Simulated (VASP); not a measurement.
# Sc in VASP: single point with PBE+D3(BJ)

Aim: the single point of Sc with PBE+D3(BJ).

Program: VASP 6.6.1. These are calculated values, not measurements. Logs are shortened: lines on timing, memory, paths and dates and some standing lists are left out, and cuts for length are marked.

### Step 1. The cell of the first run

The cell holds a slab with vacuum, 4 atoms: a = 3.207 Å, b = 3.207 Å, c = 24.523 Å, α = 90.00°, β = 90.00°, γ = 120.00°.

### Step 2. Single point, PBE+D3(BJ)

INCAR

```
SYSTEM = Sc
PREC = Accurate
ENCUT = 400
EDIFF = 1E-6
ISMEAR = 1
SIGMA = 0.1
LREAL = .FALSE.
LASPH = .TRUE.
NELM = 120
ALGO = Normal
ISIF = 2
LWAVE = .FALSE.
LCHARG = .FALSE.
LDIPOL = .TRUE.
IDIPOL = 3
DIPOL = 0.5 0.5 0.443
GGA = PE
IVDW = 12
NBANDS = 30
GGA_COMPAT = .FALSE.
NELMDL = -8
```

KPOINTS

```
Automatic mesh
0
G
  12 12 1
  0 0 0
```

POSCAR

```
Sc
1.0
    3.2065012523      0.0000000000      0.0000000000
   -1.6032506262      2.7769115417      0.0000000000
    0.0000000000      0.0000000000     24.5229907786
Sc
4
Direct
    0.6666666667      0.3333333333      0.2866432833
    0.3333333333      0.6666666667      0.3902812215
    0.6666666667      0.3333333333      0.4960011445
    0.3333333333      0.6666666667      0.5995604668
```

Potentials or basis: VASP PAW PBE potentials, release 64 (Sc_sv).

Run with:

```bash
$ cat potpaw_PBE.64/Sc_sv/POTCAR > POTCAR
$ mpirun -np 1 vasp_std > vasp.out
```

OUTCAR:

```text
SYSTEM = Sc
   PREC = Accurate
   ENCUT = 400
   EDIFF = 1E-6
   ISMEAR = 1
   LREAL = .FALSE.
   LASPH = .TRUE.
   NELM = 120
   ISIF = 2
   GGA = PE
   IVDW = 12
   NELMDL = -8
 IVDW          = 12

 ion  position               nearest neighbor table
   1  0.667  0.333  0.287-   2 3.14   2 3.14   2 3.14
   2  0.333  0.667  0.390-   1 3.14   1 3.14   1 3.14   3 3.19   3 3.19   3 3.19
   3  0.667  0.333  0.496-   4 3.14   4 3.14   4 3.14   2 3.19   2 3.19   2 3.19
   4  0.333  0.667  0.600-   3 3.14   3 3.14   3 3.14

  LATTYP: Found a hexagonal cell.
 ALAT       =     3.2065012523
 C/A-ratio  =     7.6478968349

  Lattice vectors:

 A1 = (   3.2065012523,   0.0000000000,   0.0000000000)
 A2 = (  -1.6032506262,   2.7769115417,   0.0000000000)
 A3 = (   0.0000000000,   0.0000000000,  24.5229907786)

Analysis of symmetry for initial positions (statically):
=====================================================================
 Subroutine PRICEL returns:
 Original cell was already a primitive cell.

 Routine SETGRP: Setting up the symmetry group for a
 hexagonal supercell.

 Subroutine GETGRP returns: Found  6 space group operations
 (whereof  6 operations were pure point group operations)
 out of a pool of 24 trial point group operations.

The static configuration has the point symmetry C_3v.

Analysis of symmetry for dynamics (positions and initial velocities):
=====================================================================
 Subroutine PRICEL returns:
 Original cell was already a primitive cell.

 Routine SETGRP: Setting up the symmetry group for a
 hexagonal supercell.

 Subroutine GETGRP returns: Found  6 space group operations
 (whereof  6 operations were pure point group operations)
 out of a pool of 24 trial point group operations.

The dynamic configuration has the point symmetry C_3v.

 Subroutine INISYM returns: Found  6 space group operations
 (whereof  6 operations are pure point group operations),
 and found     1 'primitive' translations

----------------------------------------------------------------------------------------

                                     Primitive cell

  volume of cell :     218.3569

  direct lattice vectors                    reciprocal lattice vectors
     3.206501252  0.000000000  0.000000000     0.311866399  0.180056150  0.000000000
    -1.603250626  2.776911542  0.000000000     0.000000000  0.360112299  0.000000000
     0.000000000  0.000000000 24.522990779     0.000000000  0.000000000  0.040778060

  length of vectors
     3.206501252  3.206501252 24.522990779     0.360112299  0.360112299  0.040778060

  position of ions in fractional coordinates (direct lattice)
     0.666666667  0.333333333  0.286643283
     0.333333333  0.666666667  0.390281221
     0.666666667  0.333333333  0.496001144
     0.333333333  0.666666667  0.599560467

  ion indices of the primitive-cell ions
   primitive index   ion index
                 1           1
                 2           2
                 3           3
                 4           4

----------------------------------------------------------------------------------------

 KPOINTS: Automatic mesh

Automatic generation of k-mesh.
 Grid dimensions read from file:
 generate k-points for:   12   12    1

 Generating k-lattice:

  Cartesian coordinates                     Fractional coordinates (reciprocal lattice)
     0.025988867  0.015004679  0.000000000     0.083333333  0.000000000  0.000000000
     0.000000000  0.030009358  0.000000000     0.000000000  0.083333333  0.000000000
     0.000000000  0.000000000  0.040778060     0.000000000  0.000000000  1.000000000

  Length of vectors
     0.030009358  0.030009358  0.040778060

  Shift w.r.t. Gamma in fractional coordinates (k-lattice)
     0.000000000  0.000000000  0.000000000

 Subroutine IBZKPT returns following result:
 ===========================================

 Found     19 irreducible k-points:

 Following reciprocal coordinates:
            Coordinates               Weight
  0.000000  0.000000  0.000000      1.000000
  0.083333  0.000000  0.000000      6.000000
  0.166667  0.000000  0.000000      6.000000
  0.250000  0.000000  0.000000      6.000000
  0.333333  0.000000  0.000000      6.000000
  0.416667  0.000000  0.000000      6.000000
[... 11 lines left out ...]
  0.333333  0.250000  0.000000     12.000000
  0.333333  0.333333  0.000000      2.000000
   k-points           NKPTS =     19   k-points in BZ     NKDIM =     19   number of bands    NBANDS=     30
   number of dos      NEDOS =    301   number of ions     NIONS =      4
   total plane-waves  NPLWV =  92160
   dimension x,y,z NGX =    24 NGY =   24 NGZ =  160
   dimension x,y,z NGXF=    48 NGYF=   48 NGZF=  320
   ions per type =               4
   NGX,Y,Z   is equivalent  to a cutoff of  12.44, 12.44, 10.85 a.u.
   NGXF,Y,Z  is equivalent  to a cutoff of  24.89, 24.89, 21.69 a.u.
 SYSTEM =  Sc
   PREC   = accura    normal or accurate (medium, high low for compatibility)
   ISTART =      0    job   : 0-new  1-cont  2-samecut
   ICHARG =      2    charge: 1-file 2-atom 10-const
   ISPIN  =      1    spin polarized calculation?
   LNONCOLLINEAR =      F non collinear calculations
   LSORBIT =      F    spin-orbit coupling
   LASPH  =      T    aspherical Exc in radial PAW
   ENCUT  =  400.0 eV  29.40 Ry    5.42 a.u.   5.23  5.23 39.99*2*pi/ulx,y,z
   NELM   =    120;   NELMIN=  2; NELMDL= -8     # of ELM steps
   EDIFF  = 0.1E-05   stopping-criterion for ELM
   LREAL  =      F    real-space projection
   EDIFFG = 0.1E-04   stopping-criterion for IOM
   NSW    =      0    number of steps for IOM
   IBRION =     -1    ionic relax: 0-MD 1-quasi-New 2-CG
   NFREE  =      0    steps in history (QN), initial steepest desc. (CG)
   ISIF   =      2    stress and relaxation
   ISYM   =      2    0-nonsym 1-usesym 2-fastsym
   POTIM  = 0.5000    time-step for ionic-motion
   TEBEG  =    0.0;   TEEND  =   0.0 temperature during run
   PSTRESS=    0.0 pullay stress
   NELECT =      44.0000    total number of electrons
   NUPDOWN=      -1.0000    fix difference up-down
   EMIN   =  10.00;   EMAX   =-10.00  energy-range for DOS
   EFERMI =   0.00;   METHOD = LEGACY
   ISMEAR =     1;   SIGMA  =   0.10  broadening in eV -4-tet -1-fermi 0-gaus
   EFERMI_NEDOS =   21; number of points for ismear=-14 and -15
   IALGO  =     38    algorithm
   IMIX   =      4    mixing-type and parameters
     AMIX     =   0.40;   BMIX     =  1.00
     AMIX_MAG =   1.60;   BMIX_MAG =  1.00
  volume/ion in A,a.u.               =      54.59       368.39
  Fermi-wavevector in a.u.,A,eV,Ry     =   0.959776  1.813715 12.533290  0.921171
  Thomas-Fermi vector in A             =   2.089002
   LORBIT       =      0    0 simple, 1 ext, 2 COOP (PROOUT), +10 PAW based schemes
   GGA     = PE    functional components
   LHFCALC =     F    Hartree Fock is set to
   AEXX    =    0.0000 exact exchange contribution
   IVDW    =    12    specifies the selected vdW correction
   LEPSILON=     F    determine dielectric tensor
   LRPA    =     F    only Hartree local field effects (RPA)
 non-spin polarized calculation
 Methfessel and Paxton  Order N= 1 SIGMA  =   0.10
  energy-cutoff  :      400.00
  volume of cell :      218.36
 maximum number of plane-waves:      4004
 NGX is ok and might be reduce to    24

 dipolmoment           0.000000      0.000000      0.000080 electrons x Angstroem

 number of electron      43.9999991 magnetization

 dipolmoment           0.000000      0.000000     -0.000092 electrons x Angstroem

 Free energy of the ion-electron system (eV)
  ---------------------------------------------------
  ext. energy  EPLUGINS =         0.00000000
  ---------------------------------------------------
  free energy    TOTEN  =       -23.43881703 eV

  energy without entropy =      -23.43465771  energy(sigma->0) =      -23.43743059

 E-fermi :  -0.1749     XC(G=0):  -5.0668

 val. band max:       -0.1942726140   @ k =   0.3333   0.3333   0.0000
 cond. band min:      -0.1686405944   @ k =   0.3333   0.0833   0.0000
 fundamental gap:      0.0256320196
 Fermi energy:        -0.1749057432

 k-point     1 :       0.0000    0.0000    0.0000
  band No.  band energies     occupation
      1     -49.7889      2.00000
      2     -49.7871      2.00000
      3     -49.2859      2.00000
      4     -49.2452      2.00000
      5     -28.5244      2.00000
      6     -28.5115      2.00000
[... 22 lines left out ...]
     29       1.4450     -0.00000
     30       1.5624     -0.00000

 k-point     2 :       0.0833    0.0000    0.0000
  band No.  band energies     occupation
      1     -49.7856      2.00000
      2     -49.7838      2.00000
      3     -49.2821      2.00000
      4     -49.2426      2.00000
      5     -28.5188      2.00000
      6     -28.5073      2.00000
[... 22 lines left out ...]
     29       1.4691     -0.00000
     30       1.5637     -0.00000

 k-point     3 :       0.1667    0.0000    0.0000
  band No.  band energies     occupation
      1     -49.7765      2.00000
      2     -49.7746      2.00000
      3     -49.2714      2.00000
      4     -49.2356      2.00000
      5     -28.5036      2.00000
      6     -28.4960      2.00000
[... 22 lines left out ...]
     29       1.6804     -0.00000
     30       1.7249     -0.00000

 k-point     4 :       0.2500    0.0000    0.0000
  band No.  band energies     occupation
      1     -49.7639      2.00000
      2     -49.7621      2.00000
      3     -49.2564      2.00000
      4     -49.2261      2.00000
      5     -28.4843      2.00000
      6     -28.4812      2.00000
[... 451 lines left out ...]
     29       1.1886     -0.00000
     30       1.8040     -0.00000

 k-point    18 :       0.3333    0.2500    0.0000
  band No.  band energies     occupation
      1     -49.7341      2.00000
      2     -49.7322      2.00000
      3     -49.2158      2.00000
      4     -49.2086      2.00000
      5     -28.5205      2.00000
      6     -28.5188      2.00000
[... 22 lines left out ...]
     29       0.9176     -0.00000
     30       1.9836      0.00000

 k-point    19 :       0.3333    0.3333    0.0000
  band No.  band energies     occupation
      1     -49.7324      2.00000
      2     -49.7305      2.00000
      3     -49.2116      2.00000
      4     -49.2096      2.00000
      5     -28.4799      2.00000
      6     -28.4783      2.00000
[... 22 lines left out ...]
     29       0.7057     -0.00000
     30       2.0773      0.00000

------------------------ aborting loop because EDIFF is reached ----------------------------------------

 vacuum level on the upper side and lower side of the slab       (xc-potential included)        -0.196        -0.196

 Edisp (eV)   -1.27761

 E8    (eV) :    -0.6392

  FORCE on cell =-STRESS in cart. coord.  units (eV):
  Direction    XX          YY          ZZ          XY          YZ          ZX
  --------------------------------------------------------------------------------------
  -------------------------------------------------------------------------------------
  Total       0.62184     0.62184    -0.01756    -0.00000     0.00000    -0.00000
  in kB       4.56273     4.56273    -0.12881    -0.00000     0.00000    -0.00000
  external pressure =        3.00 kB  Pullay stress =        0.00 kB

 VOLUME and BASIS-vectors are now :
 -----------------------------------------------------------------------------
  energy-cutoff  :      400.00
  volume of cell :      218.36
      direct lattice vectors                 reciprocal lattice vectors
     3.206501252  0.000000000  0.000000000     0.311866399  0.180056150  0.000000000
    -1.603250626  2.776911542  0.000000000     0.000000000  0.360112299  0.000000000
     0.000000000  0.000000000 24.522990779     0.000000000  0.000000000  0.040778060

 POSITION                                       TOTAL-FORCE (eV/Angst)
 -----------------------------------------------------------------------------------
      1.60325      0.92564      7.02935         0.000000     -0.000000     -0.005605
     -0.00000      1.85127      9.57086         0.000000      0.000000     -0.009786
      1.60325      0.92564     12.16343        -0.000000      0.000000      0.005861
     -0.00000      1.85127     14.70302        -0.000000      0.000000      0.009530
 -----------------------------------------------------------------------------------
    total drift:                               -0.000000     -0.000000      0.001544

  FREE ENERGIE OF THE ION-ELECTRON SYSTEM (eV)
  ---------------------------------------------------
  free  energy   TOTEN  =       -24.7164295286 eV

  energy  without entropy=      -24.7122702045  energy(sigma->0) =      -24.71504309

 vacuum level on the upper side and lower side of the slab         3.216         3.216
```

It took 3.8 min on 1 thread of Intel Xeon 8481C, shared host; peak memory 0.3 GiB.

Results:

```yaml
Free_energy: -24.7164 eV
Largest_force: 0.010 eV/Å
Band_gap_on_the_k_mesh: zero (bands 22 and 23 overlap by 0.17 eV)
Dispersion_energy_per_atom: -0.319 eV
```

Forces in eV/Å, atoms in the order of the input:
```
Sc   0.000  0.000 -0.006
Sc   0.000  0.000 -0.010
Sc   0.000  0.000  0.006
Sc   0.000  0.000  0.010
```

Levels at points of the mesh, in eV from the Fermi level:
```tsv
k point	band 18	band 19	band 20	band 21	band 22	band 23	band 24	band 25	band 26	band 27
(0.00, 0.00, 0.00)	-4.25	-3.19	-2.14	0.02	0.06	0.60	1.07	1.47	1.47	1.53
(0.50, 0.00, 0.00)	-1.48	-1.31	-1.19	-0.60	-0.25	-0.07	0.52	0.64	1.34	1.44
```

The gap in the log of VASP goes by the Fermi energy; the results here count the filled bands.